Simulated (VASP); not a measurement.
# BP in VASP: single point with PBEsol

Aim: the single point of BP with PBEsol.

Program: VASP 6.6.1. These are calculated values, not measurements. Logs are shortened: lines on timing, memory, paths and dates and some standing lists are left out, and cuts for length are marked.

### Step 1. The cell of the first run

The cell holds a slab with vacuum, 2 atoms: a = 3.202 Å, b = 3.202 Å, c = 21.800 Å, α = 90.00°, β = 90.00°, γ = 120.00°.

### Step 2. Single point, PBEsol

INCAR reads:

```
  PREC = Accurate
  ENCUT = 420
  EDIFF = 1E-6
  ISMEAR = 0
  SIGMA = 0.04
  LREAL = False
  LASPH = True
  NELM = 120
  ALGO = Normal
  ISIF = 2
  LWAVE = False
  LCHARG = False
  LDIPOL = True
  IDIPOL = 3
  DIPOL = 0.5 0.5 0.652
  GGA = PS
  NBANDS = 11
  GGA_COMPAT = False
  NELMDL = -8
```

KPOINTS reads:

```
regular mesh
0
Gamma
  12 12 1
```

POSCAR reads:

```
BP
1.0
    3.2015388753      0.0000000000      0.0000000000
   -1.6007694376      2.7726139972      0.0000000000
    0.0000000000      0.0000000000     21.8000000000
B P
1 1
Direct
    0.3333333333      0.6666666667      0.6519610897
    0.0000000000      0.0000000000      0.6512821801
```

Potentials or basis: VASP PAW PBE potentials, release 64 (B, P).

On the command line:

```sh
cat potpaw_PBE.64/B/POTCAR potpaw_PBE.64/P/POTCAR > POTCAR
mpirun -np 1 vasp_std > vasp.out
```

OUTCAR:

```text
PREC = Accurate
   ENCUT = 420
   EDIFF = 1E-6
   ISMEAR = 0
   LREAL = False
   LASPH = True
   NELM = 120
   ISIF = 2
   GGA = PS
   NELMDL = -8

 ion  position               nearest neighbor table
   1  0.333  0.667  0.652-   2 1.85   2 1.85   2 1.85
   2  0.000  0.000  0.651-   1 1.85   1 1.85   1 1.85

  LATTYP: Found a hexagonal cell.
 ALAT       =     3.2015388753
 C/A-ratio  =     6.8092254535

  Lattice vectors:

 A1 = (   3.2015388753,   0.0000000000,   0.0000000000)
 A2 = (  -1.6007694376,   2.7726139972,   0.0000000000)
 A3 = (   0.0000000000,   0.0000000000,  21.8000000000)

Analysis of symmetry for initial positions (statically):
=====================================================================
 Subroutine PRICEL returns:
 Original cell was already a primitive cell.

 Routine SETGRP: Setting up the symmetry group for a
 hexagonal supercell.

 Subroutine GETGRP returns: Found  6 space group operations
 (whereof  6 operations were pure point group operations)
 out of a pool of 24 trial point group operations.

The static configuration has the point symmetry C_3v.

Analysis of symmetry for dynamics (positions and initial velocities):
=====================================================================
 Subroutine PRICEL returns:
 Original cell was already a primitive cell.

 Routine SETGRP: Setting up the symmetry group for a
 hexagonal supercell.

 Subroutine GETGRP returns: Found  6 space group operations
 (whereof  6 operations were pure point group operations)
 out of a pool of 24 trial point group operations.

The dynamic configuration has the point symmetry C_3v.

 Subroutine INISYM returns: Found  6 space group operations
 (whereof  6 operations are pure point group operations),
 and found     1 'primitive' translations

----------------------------------------------------------------------------------------

                                     Primitive cell

  volume of cell :     193.5106

  direct lattice vectors                    reciprocal lattice vectors
     3.201538875  0.000000000  0.000000000     0.312349791  0.180335236  0.000000000
    -1.600769438  2.772613997  0.000000000     0.000000000  0.360670472  0.000000000
     0.000000000  0.000000000 21.800000000     0.000000000  0.000000000  0.045871560

  length of vectors
     3.201538875  3.201538875 21.800000000     0.360670472  0.360670472  0.045871560

  position of ions in fractional coordinates (direct lattice)
     0.333333333  0.666666667  0.651961090
     0.000000000  0.000000000  0.651282180

  ion indices of the primitive-cell ions
   primitive index   ion index
[... 85 lines left out ...]
   IALGO  =     38    algorithm
   IMIX   =      4    mixing-type and parameters
     AMIX     =   0.40;   BMIX     =  1.00
     AMIX_MAG =   1.60;   BMIX_MAG =  1.00
  volume/ion in A,a.u.               =      96.76       652.94
  Fermi-wavevector in a.u.,A,eV,Ry     =   0.566070  1.069717  4.359782  0.320435
  Thomas-Fermi vector in A             =   1.604312
   LORBIT       =      0    0 simple, 1 ext, 2 COOP (PROOUT), +10 PAW based schemes
   GGA     = PS    functional components
   LHFCALC =     F    Hartree Fock is set to
   AEXX    =    0.0000 exact exchange contribution
   IVDW    =     0    specifies the selected vdW correction
   LEPSILON=     F    determine dielectric tensor
   LRPA    =     F    only Hartree local field effects (RPA)
 non-spin polarized calculation
 Gauss-broadening in eV      SIGMA  =   0.04
  energy-cutoff  :      420.00
  volume of cell :      193.51
 maximum number of plane-waves:      3817
 NGX is ok and might be reduce to    24
   NGX = 11   NGY = 11   NGZ = 73

 dipolmoment           0.000000      0.000000     -0.000001 electrons x Angstroem

 number of electron       8.0000002 magnetization

 dipolmoment           0.000000      0.000000      0.000379 electrons x Angstroem

 Free energy of the ion-electron system (eV)
  ---------------------------------------------------
  ext. energy  EPLUGINS =         0.00000000
  ---------------------------------------------------
  free energy    TOTEN  =       -12.71097162 eV

  energy without entropy =      -12.71097162  energy(sigma->0) =      -12.71097162

 E-fermi :  -3.4848     XC(G=0):  -1.9697

 val. band max:       -3.6837013150   @ k =   0.3333   0.3333   0.0000
 cond. band min:      -2.8120438483   @ k =   0.3333   0.3333   0.0000
 fundamental gap:      0.8716574667
 Fermi energy:        -3.4848485922

 k-point     1 :       0.0000    0.0000    0.0000
  band No.  band energies     occupation
      1     -17.4040      2.00000
      2      -7.8945      2.00000
      3      -5.2939      2.00000
      4      -5.2939      2.00000
      5       0.1490      0.00000
      6       0.9862      0.00000
      7       0.9862      0.00000
      8       1.3159      0.00000
      9       1.5599      0.00000
     10       2.0799      0.00000
     11       2.3816      0.00000
[... 239 lines left out ...]
 k-point    19 :       0.3333    0.3333    0.0000
  band No.  band energies     occupation
      1     -13.9266      2.00000
      2     -11.5687      2.00000
      3     -10.0191      2.00000
      4      -3.6837      2.00000
      5      -2.8120      0.00000
      6       2.6227      0.00000
      7       3.6818      0.00000
      8       4.7782      0.00000
      9       5.9926      0.00000
     10       7.0647      0.00000
     11       7.1683      0.00000

------------------------ aborting loop because EDIFF is reached ----------------------------------------

 vacuum level on the upper side and lower side of the slab       (xc-potential included)        -0.005        -0.012

  FORCE on cell =-STRESS in cart. coord.  units (eV):
  Direction    XX          YY          ZZ          XY          YZ          ZX
  --------------------------------------------------------------------------------------
  -------------------------------------------------------------------------------------
  Total       -0.0191231     -0.0191231     -0.0047487     -0.0000000      0.0000000     -0.0000000
  in kB       -0.1583304     -0.1583304     -0.0393167     -0.0000000      0.0000000     -0.0000000
  external PRESSURE =      -0.1186592 kB  Pullay stress =       0.0000000 kB

 VOLUME and BASIS-vectors are now :
 -----------------------------------------------------------------------------
  energy-cutoff  :      420.00
  volume of cell :      193.51
      direct lattice vectors                 reciprocal lattice vectors
     3.201538875  0.000000000  0.000000000     0.312349791  0.180335236  0.000000000
    -1.600769438  2.772613997  0.000000000     0.000000000  0.360670472  0.000000000
     0.000000000  0.000000000 21.800000000     0.000000000  0.000000000  0.045871560

 POSITION                                       TOTAL-FORCE (eV/Angst)
 -----------------------------------------------------------------------------------
     -0.00000      1.84841     14.21275         0.000000     -0.000000     -0.039648
      0.00000      0.00000     14.19795        -0.000000      0.000000      0.039648
 -----------------------------------------------------------------------------------
    total drift:                                0.000000     -0.000000      0.000109

  FREE ENERGIE OF THE ION-ELECTRON SYSTEM (eV)
  ---------------------------------------------------
  free  energy   TOTEN  =       -12.7109716203 eV

  energy  without entropy=      -12.7109716203  energy(sigma->0) =      -12.71097162

 vacuum level on the upper side and lower side of the slab         1.478         1.471
```

Wall time 47 s (1 thread of AMD EPYC 7R13 (Zen 3), shared host); peak memory 0.23 GiB.

What came out:

```yaml
Free_energy: -12.7110 eV
Largest_force: 0.040 eV/Å
Band_gap_on_the_k_mesh: 0.87 eV
```

Forces in eV/Å, atoms in the order of the input:
```
B    0.000  0.000 -0.040
P    0.000  0.000  0.040
```

Caveat: the PAW data sets were made with another functional, which shifts forces and pressure a little.
